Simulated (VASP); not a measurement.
Here is a VASP 6.6.1 calculation.

Contents of INCAR:

```
  PREC = Accurate
  ENCUT = 520
  EDIFF = 1E-7
  ISMEAR = -1
  SIGMA = 0.1
  LREAL = F
  LASPH = T
  NELM = 60
  ALGO = Normal
  ISIF = 2
  LWAVE = F
  LCHARG = T
  GGA = B5
  ALDAX = 1.0
  AGGAX = 1.0
  AGGAC = 1.0
  ALDAC = 0.0
  LELF = T
  LVHAR = T
  NBANDS = 19
```

Contents of KPOINTS:

```
regular mesh
0
Gamma
  7 7 4
```

File POSCAR:

```
Hg
1.0
    6.0115092506      0.0000000000      0.0000000000
   -3.0057546253      5.2061197261      0.0000000000
    0.0000000000      0.0000000000      9.2391071294
Hg
2
Direct
    0.3333333333      0.6666666667      0.2500000000
    0.6666666667      0.3333333333      0.7500000000
```

Potentials or basis: VASP PAW PBE potentials, release 64 (Hg).

Run with:

```bash
$ cat potpaw_PBE.64/Hg/POTCAR > POTCAR
$ mpirun -np 1 vasp_std > vasp.out
```

Task: Predict the band gap on the k mesh.

Result: 4.74 eV (least direct gap 4.79 eV).

Task: Estimate the pressure.

Result: 0.0 GPa.

Caveat: the nearest neighbours stand farther apart than a usual bond; the PAW data sets were made with another functional, which shifts forces and pressure a little; spin-orbit coupling is left out, which moves the levels of the heavy elements. A k mesh can miss the band edges.

Cost: the BLYP single point behind this (2 atoms in its input) took 3.8 min on one MPI rank of Intel Xeon Platinum 8488C (Sapphire Rapids). The host was shared, so the time is rough.
